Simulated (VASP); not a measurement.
# ZnCu2SnSe4 (I-42m) in VASP: notebook

ZnCu2SnSe4 is run at these levels: LDA, PBEsol; tasks: single point.

All numbers are computed with VASP 6.6.1; they aren't measurements. Logs are shortened: lines on timing, memory, paths and dates and some standing lists are left out, and cuts for length are marked.

### Step 1. The cell of the first run

The structure is tetragonal, space group I-42m (No. 121). Conventional cell: a = 5.597 Å, b = 5.597 Å, c = 11.198 Å, α = 90.00°, β = 90.00°, γ = 90.00°. Within 3.2 Å of Zn (site symmetry -42m) lie 4 Se at 2.43 Å. Cu (site symmetry -4) has 4 Se at 2.35 Å within 3.1 Å. Sn (site symmetry -42m) has 4 Se at 2.57 Å within 3.4 Å. Within 3.1 Å of Se (site symmetry m) lie 2 Cu at 2.35 Å and 1 Zn at 2.43 Å and 1 Sn at 2.57 Å.

### Step 2. Single point, LDA

INCAR reads:

```
SYSTEM = ZnCu2SnSe4
PREC = Accurate
ENCUT = 520
EDIFF = 1E-6
ISMEAR = -1
SIGMA = 0.1
LREAL = .FALSE.
LASPH = .TRUE.
NELM = 100
ALGO = Normal
ISIF = 2
LWAVE = .FALSE.
LCHARG = .FALSE.
NBANDS = 46
```

KPOINTS reads:

```
Automatic mesh
0
G
  7 7 7
  0 0 0
```

POSCAR reads:

```
ZnCu2SnSe4
1.0
   -2.7982886668      2.7982886668      5.5988168862
    2.7982886668     -2.7982886668      5.5988168862
    2.7982886668      2.7982886668     -5.5988168862
Zn Cu Sn Se
1 2 1 4
Direct
    0.0000000000      0.0000000000      0.0000000000
    0.7500000000      0.2500000000      0.5000000000
    0.2500000000      0.7500000000      0.5000000000
    0.5000000000      0.5000000000      0.0000000000
    0.6250689544      0.6250689544      0.5232466398
    0.3749310456      0.8981776854      0.0000000000
    0.1018223146      0.1018223146      0.4767533602
    0.8981776854      0.3749310456      0.0000000000
```

Potentials or basis: VASP PAW LDA potentials, release 64 (Zn, Cu, Sn_d, Se).

Command:

```bash
> cat potpaw_LDA.64/Zn/POTCAR potpaw_LDA.64/Cu/POTCAR potpaw_LDA.64/Sn_d/POTCAR potpaw_LDA.64/Se/POTCAR > POTCAR
> mpirun -np 1 vasp_std > vasp.out
```

OUTCAR:

```text
SYSTEM = ZnCu2SnSe4
   PREC = Accurate
   ENCUT = 520
   EDIFF = 1E-6
   ISMEAR = -1
   LREAL = .FALSE.
   LASPH = .TRUE.
   NELM = 100
   ISIF = 2

 ion  position               nearest neighbor table
   1  0.000  0.000  0.000-   7 2.43   6 2.43   5 2.43   8 2.43
   2  0.750  0.250  0.500-   5 2.35   7 2.35   8 2.35   6 2.35
   3  0.250  0.750  0.500-   5 2.35   7 2.35   6 2.35   8 2.35
   4  0.500  0.500  0.000-   5 2.57   6 2.57   8 2.57   7 2.57
   5  0.625  0.625  0.523-   2 2.35   3 2.35   1 2.43   4 2.57
   6  0.375  0.898  0.000-   2 2.35   3 2.35   1 2.43   4 2.57
   7  0.102  0.102  0.477-   2 2.35   3 2.35   1 2.43   4 2.57
   8  0.898  0.375  0.000-   3 2.35   2 2.35   1 2.43   4 2.57

  LATTYP: Found a body centered tetragonal cell.
 ALAT       =     5.5965773336
 C/A-ratio  =     2.0008003294

  Lattice vectors:

 A1 = (  -2.7982886668,   2.7982886668,   5.5988168862)
 A2 = (   2.7982886668,  -2.7982886668,   5.5988168862)
 A3 = (   2.7982886668,   2.7982886668,  -5.5988168862)

Analysis of symmetry for initial positions (statically):
=====================================================================
 Subroutine PRICEL returns:
 Original cell was already a primitive cell.

 Routine SETGRP: Setting up the symmetry group for a
 body centered tetragonal supercell.

 Subroutine GETGRP returns: Found  8 space group operations
 (whereof  8 operations were pure point group operations)
 out of a pool of 16 trial point group operations.

The static configuration has the point symmetry D_2d.

Analysis of symmetry for dynamics (positions and initial velocities):
=====================================================================
 Subroutine PRICEL returns:
 Original cell was already a primitive cell.

 Routine SETGRP: Setting up the symmetry group for a
 body centered tetragonal supercell.

 Subroutine GETGRP returns: Found  8 space group operations
 (whereof  8 operations were pure point group operations)
 out of a pool of 16 trial point group operations.

The dynamic configuration has the point symmetry D_2d.

 Subroutine INISYM returns: Found  8 space group operations
 (whereof  8 operations are pure point group operations),
 and found     1 'primitive' translations

----------------------------------------------------------------------------------------

                                     Primitive cell

  volume of cell :     175.3643

  direct lattice vectors                    reciprocal lattice vectors
    -2.798288667  2.798288667  5.598816886     0.000000000  0.178680636  0.089304582
     2.798288667 -2.798288667  5.598816886     0.178680636  0.000000000  0.089304582
     2.798288667  2.798288667 -5.598816886     0.178680636  0.178680636  0.000000000

  length of vectors
     6.856208096  6.856208096  6.856208096     0.199755045  0.199755045  0.252692579

  position of ions in fractional coordinates (direct lattice)
     0.000000000  0.000000000  0.000000000
     0.750000000  0.250000000  0.500000000
     0.250000000  0.750000000  0.500000000
     0.500000000  0.500000000  0.000000000
     0.625068954  0.625068954  0.523246640
     0.374931046  0.898177685  0.000000000
     0.101822315  0.101822315  0.476753360
     0.898177685  0.374931046  0.000000000

  ion indices of the primitive-cell ions
   primitive index   ion index
                 1           1
                 2           2
                 3           3
                 4           4
                 5           5
                 6           6
                 7           7
                 8           8

----------------------------------------------------------------------------------------

 KPOINTS: Automatic mesh

Automatic generation of k-mesh.
 Grid dimensions read from file:
 generate k-points for:    7    7    7

 Generating k-lattice:

  Cartesian coordinates                     Fractional coordinates (reciprocal lattice)
     0.000000000  0.025525805  0.012757797     0.142857143  0.000000000  0.000000000
     0.025525805  0.000000000  0.012757797     0.000000000  0.142857143  0.000000000
     0.025525805  0.025525805  0.000000000     0.000000000  0.000000000  0.142857143

  Length of vectors
     0.028536435  0.028536435  0.036098940

  Shift w.r.t. Gamma in fractional coordinates (k-lattice)
     0.000000000  0.000000000  0.000000000

 Subroutine IBZKPT returns following result:
 ===========================================

 Found     40 irreducible k-points:

 Following reciprocal coordinates:
            Coordinates               Weight
  0.000000  0.000000  0.000000      1.000000
  0.142857 -0.000000  0.000000      8.000000
  0.285714 -0.000000  0.000000      8.000000
  0.428571 -0.000000  0.000000      8.000000
  0.142857  0.142857  0.000000      8.000000
  0.285714  0.142857  0.000000     16.000000
[... 16 lines left out ...]
 -0.142857  0.285714  0.142857      8.000000
 -0.428571  0.428571  0.142857      8.000000
 [... further k-points ...]
   k-points           NKPTS =     40   k-points in BZ     NKDIM =     40   number of bands    NBANDS=     46
   number of dos      NEDOS =    301   number of ions     NIONS =      8
   total plane-waves  NPLWV = 157464
   dimension x,y,z NGX =    54 NGY =   54 NGZ =   54
   dimension x,y,z NGXF=   108 NGYF=  108 NGZF=  108
   ions per type =               1   2   1   4
   NGX,Y,Z   is equivalent  to a cutoff of  13.09, 13.09, 13.09 a.u.
   NGXF,Y,Z  is equivalent  to a cutoff of  26.19, 26.19, 26.19 a.u.
 SYSTEM =  ZnCu2SnSe4
   PREC   = accura    normal or accurate (medium, high low for compatibility)
   ISTART =      0    job   : 0-new  1-cont  2-samecut
   ICHARG =      2    charge: 1-file 2-atom 10-const
   ISPIN  =      1    spin polarized calculation?
   LNONCOLLINEAR =      F non collinear calculations
   LSORBIT =      F    spin-orbit coupling
   LASPH  =      T    aspherical Exc in radial PAW
   ENCUT  =  520.0 eV  38.22 Ry    6.18 a.u.  12.75 12.75 12.75*2*pi/ulx,y,z
   NELM   =    100;   NELMIN=  2; NELMDL= -5     # of ELM steps
   EDIFF  = 0.1E-05   stopping-criterion for ELM
   LREAL  =      F    real-space projection
   EDIFFG = 0.1E-04   stopping-criterion for IOM
   NSW    =      0    number of steps for IOM
   IBRION =     -1    ionic relax: 0-MD 1-quasi-New 2-CG
   NFREE  =      0    steps in history (QN), initial steepest desc. (CG)
   ISIF   =      2    stress and relaxation
   ISYM   =      2    0-nonsym 1-usesym 2-fastsym
   POTIM  = 0.5000    time-step for ionic-motion
   TEBEG  =    0.0;   TEEND  =   0.0 temperature during run
   PSTRESS=    0.0 pullay stress
   NELECT =      72.0000    total number of electrons
   NUPDOWN=      -1.0000    fix difference up-down
   EMIN   =  10.00;   EMAX   =-10.00  energy-range for DOS
   EFERMI =   0.00;   METHOD = LEGACY
   ISMEAR =    -1;   SIGMA  =   0.10  broadening in eV -4-tet -1-fermi 0-gaus
   EFERMI_NEDOS =   21; number of points for ismear=-14 and -15
   IALGO  =     38    algorithm
   IMIX   =      4    mixing-type and parameters
     AMIX     =   0.40;   BMIX     =  1.00
     AMIX_MAG =   1.60;   BMIX_MAG =  1.00
  volume/ion in A,a.u.               =      21.92       147.93
  Fermi-wavevector in a.u.,A,eV,Ry     =   1.216761  2.299345 20.143521  1.480507
  Thomas-Fermi vector in A             =   2.352104
   LORBIT       =      0    0 simple, 1 ext, 2 COOP (PROOUT), +10 PAW based schemes
   GGA     = CA    functional components
   LHFCALC =     F    Hartree Fock is set to
   AEXX    =    0.0000 exact exchange contribution
   IVDW    =     0    specifies the selected vdW correction
   LEPSILON=     F    determine dielectric tensor
   LRPA    =     F    only Hartree local field effects (RPA)
 non-spin polarized calculation
  energy-cutoff  :      520.00
  volume of cell :      175.36
 maximum number of plane-waves:      4757
 NGX is ok and might be reduce to    54

 number of electron      72.0000013 magnetization

 Free energy of the ion-electron system (eV)
  ---------------------------------------------------
  ext. energy  EPLUGINS =         0.00000000
  ---------------------------------------------------
  free energy    TOTEN  =       -35.30866862 eV

  energy without entropy =      -35.28884101  energy(sigma->0) =      -35.29875481

 E-fermi :   4.4734     XC(G=0): -10.0499

 val. band max:        4.4023804203   @ k =   0.0000   0.0000   0.0000
 cond. band min:       4.5654939734   @ k =   0.4286   0.4286   0.0000
 fundamental gap:      0.1631135531
 Fermi energy:         4.4734237178

 k-point     1 :       0.0000    0.0000    0.0000
  band No.  band energies     occupation
      1     -17.8342      2.00000
      2     -17.8342      2.00000
      3     -17.8217      2.00000
      4     -17.7736      2.00000
      5     -17.7607      2.00000
      6     -10.3081      2.00000
[... 38 lines left out ...]
     45       9.2601      0.00000
     46      10.5911      0.00000

 k-point     2 :       0.1429   -0.0000    0.0000
  band No.  band energies     occupation
      1     -17.8342      2.00000
      2     -17.8342      2.00000
      3     -17.8217      2.00000
      4     -17.7735      2.00000
      5     -17.7606      2.00000
      6     -10.2415      2.00000
[... 38 lines left out ...]
     45       9.2977      0.00000
     46      10.1297      0.00000

 k-point     3 :       0.2857   -0.0000    0.0000
  band No.  band energies     occupation
      1     -17.8344      2.00000
      2     -17.8342      2.00000
      3     -17.8218      2.00000
      4     -17.7734      2.00000
      5     -17.7604      2.00000
      6     -10.0526      2.00000
[... 1018 lines left out ...]
     45       9.9921      0.00000
     46      10.2340      0.00000

 k-point    24 :      -0.4286    0.4286    0.1429
  band No.  band energies     occupation
      1     -17.8346      2.00000
      2     -17.8343      2.00000
      3     -17.8223      2.00000
      4     -17.7733      2.00000
      5     -17.7600      2.00000
      6      -9.5497      2.00000
[... 38 lines left out ...]
     45       9.7875      0.00000
     46       9.8958      0.00000

 [... further k-points ...]

------------------------ aborting loop because EDIFF is reached ----------------------------------------

  FORCE on cell =-STRESS in cart. coord.  units (eV):
  Direction    XX          YY          ZZ          XY          YZ          ZX
  --------------------------------------------------------------------------------------
  -------------------------------------------------------------------------------------
  Total        0.4411742      0.4411742      0.3723762      0.0000000     -0.0000000      0.0000000
  in kB        4.0306903      4.0306903      3.4021323      0.0000000     -0.0000000      0.0000000
  external PRESSURE =       3.8211710 kB  Pullay stress =       0.0000000 kB

 VOLUME and BASIS-vectors are now :
 -----------------------------------------------------------------------------
  energy-cutoff  :      520.00
  volume of cell :      175.36
      direct lattice vectors                 reciprocal lattice vectors
    -2.798288667  2.798288667  5.598816886     0.000000000  0.178680636  0.089304582
     2.798288667 -2.798288667  5.598816886     0.178680636  0.000000000  0.089304582
     2.798288667  2.798288667 -5.598816886     0.178680636  0.178680636  0.000000000

 POSITION                                       TOTAL-FORCE (eV/Angst)
 -----------------------------------------------------------------------------------
      0.00000      0.00000      0.00000         0.000000      0.000000      0.000000
     -0.00000      2.79829      2.79941         0.000000      0.000000      0.000000
      2.79829     -0.00000      2.79941         0.000000      0.000000      0.000000
      0.00000      0.00000      5.59882         0.000000      0.000000      0.000000
      1.46420      1.46420      4.06973        -0.007710     -0.007710      0.012175
      1.46420     -1.46420      7.12790        -0.007710      0.007710     -0.012175
      1.33409      1.33409     -1.52909         0.007710      0.007710      0.012175
     -1.46420      1.46420      7.12790         0.007710     -0.007710     -0.012175
 -----------------------------------------------------------------------------------
    total drift:                                0.000000      0.000000     -0.000000

  FREE ENERGIE OF THE ION-ELECTRON SYSTEM (eV)
  ---------------------------------------------------
  free  energy   TOTEN  =       -35.3086686169 eV

  energy  without entropy=      -35.2888410101  energy(sigma->0) =      -35.29875481
```

Wall time 7.6 min (1 thread of Intel Xeon Platinum 8488C (Sapphire Rapids), shared host); peak memory 0.53 GiB.

What came out:

```yaml
Free_energy: -35.3087 eV
Pressure: 0.4 GPa
Largest_force: 0.016 eV/Å
Band_gap_on_the_k_mesh: zero (filled and empty bands touch)
```

Forces on the atoms (eV/Å):
```
Zn   0.000  0.000  0.000
Cu   0.000  0.000  0.000
Cu   0.000  0.000  0.000
Sn   0.000  0.000  0.000
Se  -0.008 -0.008  0.012
Se  -0.008  0.008 -0.012
Se   0.008  0.008  0.012
Se   0.008 -0.008 -0.012
```

Caveat: semilocal functionals underestimate gaps, and a narrow one can read as zero; spin-orbit coupling is left out, which moves the levels of the heavy elements. With open d or f shells a metallic result of LDA can be an artefact of self-interaction; +U or a hybrid may open a gap.

(Part 1 of 2 ends here.)

The gap in the log of VASP goes by the Fermi energy; the results here count the filled bands.